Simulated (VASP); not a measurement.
# CdO (P1) in VASP: a series of runs

CdO is run at these levels: PBE; tasks: single point.

Everything below comes from runs of VASP 6.6.1. Logs are shortened: lines on timing, memory, paths and dates and some standing lists are left out, and cuts for length are marked.

### Step 1. The cell of the first run

The typed cell holds 2 atoms: a = 3.323 Å, b = 3.323 Å, c = 3.323 Å, α = 60.00°, β = 60.00°, γ = 60.00°.

### Step 2. Single point, PBE

INCAR

```
SYSTEM = CdO
  PREC = Accurate
  ENCUT = 600
  EDIFF = 1E-6
  ISMEAR = 1
  SIGMA = 0.05
  LREAL = .False.
  LASPH = .True.
  NELM = 120
  ALGO = Normal
  ISIF = 2
  LWAVE = .False.
  LCHARG = .False.
  GGA = PE
  NBANDS = 16
  GGA_COMPAT = .False.
```

KPOINTS

```
regular mesh
0
Gamma
  9 9 9
  0 0 0
```

POSCAR

```
CdO
1.0
    0.0000000000      2.3495000000      2.3495000000
    2.3495000000      0.0000000000      2.3495000000
    2.3495000000      2.3495000000      0.0000000000
Cd O
1 1
Direct
    0.0044630000     -0.0095370000     -0.0014180000
    0.4924500000      0.4977320000      0.5023720000
```

Potentials or basis: VASP PAW PBE potentials, release 64 (Cd, O).

The run is started by

```
cat potpaw_PBE.64/Cd/POTCAR potpaw_PBE.64/O/POTCAR > POTCAR
mpirun -np 1 vasp_std > vasp.out
```

OUTCAR:

```text
SYSTEM = CdO
   PREC = Accurate
   ENCUT = 600
   EDIFF = 1E-6
   ISMEAR = 1
   LREAL = .False.
   LASPH = .True.
   NELM = 120
   ISIF = 2
   GGA = PE

 ion  position               nearest neighbor table
   1  0.004  0.990  0.999-   2 2.32   2 2.33   2 2.34   2 2.36   2 2.37   2 2.38
   2  0.492  0.498  0.502-   1 2.32   1 2.33   1 2.34   1 2.36   1 2.37   1 2.38

  LATTYP: Found a face centered cubic cell.
 ALAT       =     4.6990000000

  Lattice vectors:

 A1 = (   0.0000000000,   2.3495000000,   2.3495000000)
 A2 = (   2.3495000000,   0.0000000000,   2.3495000000)
 A3 = (   2.3495000000,   2.3495000000,   0.0000000000)

Analysis of symmetry for initial positions (statically):
=====================================================================
 Subroutine PRICEL returns:
 Original cell was already a primitive cell.

 Routine SETGRP: Setting up the symmetry group for a
 face centered cubic supercell.

 Subroutine GETGRP returns: Found  1 space group operations
 (whereof  1 operations were pure point group operations)
 out of a pool of 48 trial point group operations.

The static configuration has the point symmetry C_1 .

Analysis of symmetry for dynamics (positions and initial velocities):
=====================================================================
 Subroutine PRICEL returns:
 Original cell was already a primitive cell.

 Routine SETGRP: Setting up the symmetry group for a
 face centered cubic supercell.

 Subroutine GETGRP returns: Found  1 space group operations
 (whereof  1 operations were pure point group operations)
 out of a pool of 48 trial point group operations.

The dynamic configuration has the point symmetry C_1 .

 Subroutine INISYM returns: Found  1 space group operations
 (whereof  1 operations are pure point group operations),
 and found     1 'primitive' translations

----------------------------------------------------------------------------------------

                                     Primitive cell

  volume of cell :      25.9392

  direct lattice vectors                    reciprocal lattice vectors
     0.000000000  2.349500000  2.349500000    -0.212811236  0.212811236  0.212811236
     2.349500000  0.000000000  2.349500000     0.212811236 -0.212811236  0.212811236
     2.349500000  2.349500000  0.000000000     0.212811236  0.212811236 -0.212811236

  length of vectors
     3.322694765  3.322694765  3.322694765     0.368599874  0.368599874  0.368599874

  position of ions in fractional coordinates (direct lattice)
     0.004463000  0.990463000  0.998582000
     0.492450000  0.497732000  0.502372000

  ion indices of the primitive-cell ions
   primitive index   ion index
                 1           1
                 2           2

----------------------------------------------------------------------------------------

 KPOINTS: regular mesh

Automatic generation of k-mesh.
 Grid dimensions read from file:
 generate k-points for:    9    9    9

 Generating k-lattice:

  Cartesian coordinates                     Fractional coordinates (reciprocal lattice)
    -0.023645693  0.023645693  0.023645693     0.111111111  0.000000000  0.000000000
     0.023645693 -0.023645693  0.023645693     0.000000000  0.111111111  0.000000000
     0.023645693  0.023645693 -0.023645693     0.000000000  0.000000000  0.111111111

  Length of vectors
     0.040955542  0.040955542  0.040955542

  Shift w.r.t. Gamma in fractional coordinates (k-lattice)
     0.000000000  0.000000000  0.000000000

 Subroutine IBZKPT returns following result:
 ===========================================

 Found    365 irreducible k-points:

 Following reciprocal coordinates:
            Coordinates               Weight
  0.000000  0.000000  0.000000      1.000000
  0.111111  0.000000  0.000000      2.000000
  0.000000  0.111111  0.000000      2.000000
  0.000000  0.000000  0.111111      2.000000
  0.111111  0.111111  0.111111      2.000000
  0.222222  0.000000  0.000000      2.000000
[... 16 lines left out ...]
  0.111111  0.000000  0.222222      2.000000
  0.111111  0.111111 -0.111111      2.000000
 [... further k-points ...]
   k-points           NKPTS =    365   k-points in BZ     NKDIM =    365   number of bands    NBANDS=     16
   number of dos      NEDOS =    301   number of ions     NIONS =      2
   total plane-waves  NPLWV =  21952
   dimension x,y,z NGX =    28 NGY =   28 NGZ =   28
   dimension x,y,z NGXF=    56 NGYF=   56 NGZF=   56
   ions per type =               1   1
   NGX,Y,Z   is equivalent  to a cutoff of  14.01, 14.01, 14.01 a.u.
   NGXF,Y,Z  is equivalent  to a cutoff of  28.02, 28.02, 28.02 a.u.
 SYSTEM =  CdO
   PREC   = accura    normal or accurate (medium, high low for compatibility)
   ISTART =      0    job   : 0-new  1-cont  2-samecut
   ICHARG =      2    charge: 1-file 2-atom 10-const
   ISPIN  =      1    spin polarized calculation?
   LNONCOLLINEAR =      F non collinear calculations
   LSORBIT =      F    spin-orbit coupling
   LASPH  =      T    aspherical Exc in radial PAW
   ENCUT  =  600.0 eV  44.10 Ry    6.64 a.u.   6.64  6.64  6.64*2*pi/ulx,y,z
   NELM   =    120;   NELMIN=  2; NELMDL= -5     # of ELM steps
   EDIFF  = 0.1E-05   stopping-criterion for ELM
   LREAL  =      F    real-space projection
   EDIFFG = 0.1E-04   stopping-criterion for IOM
   NSW    =      0    number of steps for IOM
   IBRION =     -1    ionic relax: 0-MD 1-quasi-New 2-CG
   NFREE  =      0    steps in history (QN), initial steepest desc. (CG)
   ISIF   =      2    stress and relaxation
   ISYM   =      2    0-nonsym 1-usesym 2-fastsym
   POTIM  = 0.5000    time-step for ionic-motion
   TEBEG  =    0.0;   TEEND  =   0.0 temperature during run
   PSTRESS=    0.0 pullay stress
   NELECT =      18.0000    total number of electrons
   NUPDOWN=      -1.0000    fix difference up-down
   EMIN   =  10.00;   EMAX   =-10.00  energy-range for DOS
   EFERMI =   0.00;   METHOD = LEGACY
   ISMEAR =     1;   SIGMA  =   0.05  broadening in eV -4-tet -1-fermi 0-gaus
   EFERMI_NEDOS =   21; number of points for ismear=-14 and -15
   IALGO  =     38    algorithm
   IMIX   =      4    mixing-type and parameters
     AMIX     =   0.40;   BMIX     =  1.00
     AMIX_MAG =   1.60;   BMIX_MAG =  1.00
  volume/ion in A,a.u.               =      12.97        87.52
  Fermi-wavevector in a.u.,A,eV,Ry     =   1.449373  2.738918 28.581522  2.100683
  Thomas-Fermi vector in A             =   2.567107
   LORBIT       =      0    0 simple, 1 ext, 2 COOP (PROOUT), +10 PAW based schemes
   GGA     = PE    functional components
   LHFCALC =     F    Hartree Fock is set to
   AEXX    =    0.0000 exact exchange contribution
   IVDW    =     0    specifies the selected vdW correction
   LEPSILON=     F    determine dielectric tensor
   LRPA    =     F    only Hartree local field effects (RPA)
 non-spin polarized calculation
 Methfessel and Paxton  Order N= 1 SIGMA  =   0.05
  energy-cutoff  :      600.00
  volume of cell :       25.94
 maximum number of plane-waves:       893
   NGX = 13   NGY = 13   NGZ = 13

 number of electron      18.0000000 magnetization

 Free energy of the ion-electron system (eV)
  ---------------------------------------------------
  ext. energy  EPLUGINS =         0.00000000
  ---------------------------------------------------
  free energy    TOTEN  =        -7.69581625 eV

  energy without entropy =       -7.69597278  energy(sigma->0) =       -7.69586843

 E-fermi :   2.0253     XC(G=0): -11.6984

 val. band max:        1.9997866352   @ k =   0.4444   0.0000   0.0000
 cond. band min:       2.7931810916   @ k =   0.1111   0.1111   0.1111
 fundamental gap:      0.7933944564
 Fermi energy:         2.0252743860

 k-point     1 :       0.0000    0.0000    0.0000
  band No.  band energies     occupation
      1     -15.3317      2.00000
      2      -4.6693      2.00000
      3      -4.6683      2.00000
      4      -4.6674      2.00000
      5      -4.3650      2.00000
      6      -4.3627      2.00000
[... 8 lines left out ...]
     15      20.2306      0.00000
     16      20.2377      0.00000

 k-point     2 :       0.1111    0.0000    0.0000
  band No.  band energies     occupation
      1     -15.2470      2.00000
      2      -4.7205      2.00000
      3      -4.6527      2.00000
      4      -4.6518      2.00000
      5      -4.4418      2.00000
      6      -4.4394      2.00000
[... 8 lines left out ...]
     15      20.5592      0.00000
     16      20.5612      0.00000

 k-point     3 :       0.0000    0.1111    0.0000
  band No.  band energies     occupation
      1     -15.2470      2.00000
      2      -4.7208      2.00000
      3      -4.6527      2.00000
      4      -4.6514      2.00000
      5      -4.4420      2.00000
      6      -4.4389      2.00000
[... 8 lines left out ...]
     15      20.5593      0.00000
     16      20.5647      0.00000

 k-point     4 :       0.0000    0.0000    0.1111
  band No.  band energies     occupation
      1     -15.2470      2.00000
      2      -4.7210      2.00000
      3      -4.6523      2.00000
      4      -4.6515      2.00000
      5      -4.4414      2.00000
      6      -4.4394      2.00000
[... 8 lines left out ...]
     15      20.5604      0.00000
     16      20.5651      0.00000
[... 324 lines left out ...]
 k-point    22 :       0.0000    0.2222    0.1111
  band No.  band energies     occupation
      1     -15.0575      2.00000
      2      -4.9031      2.00000
      3      -4.8108      2.00000
      4      -4.6408      2.00000
      5      -4.5217      2.00000
      6      -4.3044      2.00000
[... 8 lines left out ...]
     15      21.4963      0.00000
     16      23.3995      0.00000

 k-point    23 :       0.1111    0.0000    0.2222
  band No.  band energies     occupation
      1     -15.0576      2.00000
      2      -4.9033      2.00000
      3      -4.8091      2.00000
      4      -4.6415      2.00000
      5      -4.5206      2.00000
      6      -4.3055      2.00000
[... 8 lines left out ...]
     15      21.4990      0.00000
     16      23.3999      0.00000

 k-point    24 :       0.1111    0.1111   -0.1111
  band No.  band energies     occupation
      1     -15.0576      2.00000
      2      -4.9021      2.00000
      3      -4.8119      2.00000
      4      -4.6392      2.00000
      5      -4.5216      2.00000
      6      -4.3055      2.00000
[... 8 lines left out ...]
     15      21.4959      0.00000
     16      23.3991      0.00000

 [... further k-points ...]

------------------------ aborting loop because EDIFF is reached ----------------------------------------

  FORCE on cell =-STRESS in cart. coord.  units (eV):
  Direction    XX          YY          ZZ          XY          YZ          ZX
  --------------------------------------------------------------------------------------
  -------------------------------------------------------------------------------------
  Total        1.2148450      1.2038217      1.1946164      0.0045305     -0.0018793      0.0027569
  in kB       75.0369389     74.3560668     73.7874858      0.2798325     -0.1160777      0.1702876
  external PRESSURE =      74.3934972 kB  Pullay stress =       0.0000000 kB

 VOLUME and BASIS-vectors are now :
 -----------------------------------------------------------------------------
  energy-cutoff  :      600.00
  volume of cell :       25.94
      direct lattice vectors                 reciprocal lattice vectors
     0.000000000  2.349500000  2.349500000    -0.212811236  0.212811236  0.212811236
     2.349500000  0.000000000  2.349500000     0.212811236 -0.212811236  0.212811236
     2.349500000  2.349500000  0.000000000     0.212811236  0.212811236 -0.212811236

 POSITION                                       TOTAL-FORCE (eV/Angst)
 -----------------------------------------------------------------------------------
      4.67326      2.35665      2.33758         0.103436     -0.076640     -0.043994
      2.34974      2.33733      2.32643        -0.103436      0.076640      0.043994
 -----------------------------------------------------------------------------------
    total drift:                                0.000096      0.000090     -0.000213

  FREE ENERGIE OF THE ION-ELECTRON SYSTEM (eV)
  ---------------------------------------------------
  free  energy   TOTEN  =        -7.6958162536 eV

  energy  without entropy=       -7.6959727787  energy(sigma->0) =       -7.69586843
```

It took 2.1 min on 1 thread of Intel Xeon 8259CL, shared host; peak memory 0.31 GiB.

Results:

| Item | Value |
| --- | --- |
| Free energy | -7.6958 eV |
| Pressure | 7.4 GPa |
| Largest force | 0.136 eV/Å |
| Band gap on the k mesh | zero (bands 9 and 10 overlap by 0.39 eV) |

Forces in eV/Å, atoms in the order of the input:
```
Cd   0.103 -0.077 -0.044
O   -0.103  0.077  0.044
```

Levels at points of the mesh, in eV from the Fermi level:
```
           k point  band 6  band 7  band 8  band 9  band 10  band 11  band 12  band 13
(0.00, 0.00, 0.00)   -6.39   -1.31   -1.31   -1.31    -0.41    15.00    17.03    17.04
```

Caveat: the cell stands under pressure; semilocal functionals underestimate gaps, and a narrow one can read as zero.

### Step 3. Single point, PBE

INCAR

```
SYSTEM = CdO
ALGO = Normal
EDIFF = 1E-6
ENCUT = 600
GGA = PE
GGA_COMPAT = .FALSE.
ISIF = 2
ISMEAR = 1
LASPH = .TRUE.
LCHARG = .TRUE.
LELF = .TRUE.
LREAL = .FALSE.
LVHAR = .TRUE.
LWAVE = .FALSE.
NBANDS = 16
NELM = 120
PREC = Accurate
SIGMA = 0.05
```

KPOINTS

```
k-points
0
G
  11 11 11
  0 0 0
```

POSCAR is that of step 2.

Potentials or basis: VASP PAW PBE potentials, release 64 (Cd, O).

The run is started by

```
cat potpaw_PBE.64/Cd/POTCAR potpaw_PBE.64/O/POTCAR > POTCAR
mpirun -np 1 vasp_std > vasp.out
```

It took 4 min on 1 thread of Intel Xeon 8259CL, shared host; peak memory 0.44 GiB.

The run converged. Its results:

| Property | Result |
| --- | --- |
| Free energy | -7.6956 eV |
| Pressure | 7.4 GPa |
| Largest force | 0.136 eV/Å |
| Band gap on the k mesh | zero (bands 9 and 10 overlap by 0.40 eV) |

Forces in eV/Å, atoms in the order of the input:
```
Cd   0.103 -0.077 -0.044
O   -0.103  0.077  0.044
```

Stress tensor (GPa, compression positive):
```
 7.50  0.03  0.02
 0.03  7.43 -0.01
 0.02 -0.01  7.37
```

Levels at points of the mesh, in eV from the Fermi level:
```tsv
k point	band 5	band 6	band 7	band 8	band 9	band 10	band 11	band 12	band 13	band 14
(0.00, 0.00, 0.00)	-6.40	-6.40	-1.33	-1.32	-1.32	-0.43	14.99	17.02	17.03	17.04
```

Caveat: the cell stands under pressure; semilocal functionals underestimate gaps, and a narrow one can read as zero.

### Step 4. Single point, PBE

INCAR

```
SYSTEM = CdO
PREC = Accurate ; ENCUT = 600
EDIFF = 1E-6 ; ISMEAR = 1
SIGMA = 0.05 ; LREAL = .FALSE.
LASPH = .TRUE. ; NELM = 120
ALGO = Normal ; ISIF = 2
LWAVE = .FALSE. ; LCHARG = .FALSE.
GGA = PE ; NBANDS = 16
GGA_COMPAT = .FALSE.
```

KPOINTS

```
regular mesh
0
G
  13 13 13
  0 0 0
```

POSCAR is that of step 3.

The run is started by

```
cat potpaw_PBE.64/Cd/POTCAR potpaw_PBE.64/O/POTCAR > POTCAR
mpirun -np 1 vasp_std > vasp.out
```

It took 5.7 min on 1 thread of Intel Xeon 8259CL, shared host; peak memory 0.63 GiB.

It converged, with:

* Free energy: -7.6955 eV
* Pressure: 7.4 GPa
* Largest force: 0.136 eV/Å
* Band gap on the k mesh: zero (bands 9 and 10 overlap by 0.41 eV)

Forces in eV/Å, atoms in the order of the input:
```
Cd   0.103 -0.077 -0.044
O   -0.103  0.077  0.044
```

Stress tensor (GPa, compression positive):
```
 7.49  0.03  0.02
 0.03  7.42 -0.01
 0.02 -0.01  7.37
```

Levels at points of the mesh, in eV from the Fermi level:
```
           k point  band 7  band 8  band 9  band 10  band 11  band 12
(0.00, 0.00, 0.00)   -1.33   -1.33   -1.33    -0.43    14.98    17.01
```

Caveat: the cell stands under pressure; semilocal functionals underestimate gaps, and a narrow one can read as zero.

### Step 5. The runs side by side

| k mesh | gap on the mesh (eV) | pressure (GPa) | largest force (eV/Å) |
| --- | --- | --- | --- |
| 9 × 9 × 9 | none | 7.4 | 0.14 |
| 11 × 11 × 11 | none | 7.4 | 0.14 |
| 13 × 13 × 13 | none | 7.4 | 0.14 |

Alike in all rows: task single point; level PBE; potentials or basis VASP PAW PBE potentials, release 64 (Cd, O); no spin polarisation; cell as given; cutoff (eV) 600; smearing methfessel-paxton 0.05 eV.

Caveats: the cell stands under pressure; semilocal functionals underestimate gaps, and a narrow one can read as zero.

Absolute energies hang on the potentials; compare differences alone.

The gap in the log of VASP goes by the Fermi energy; the results here count the filled bands.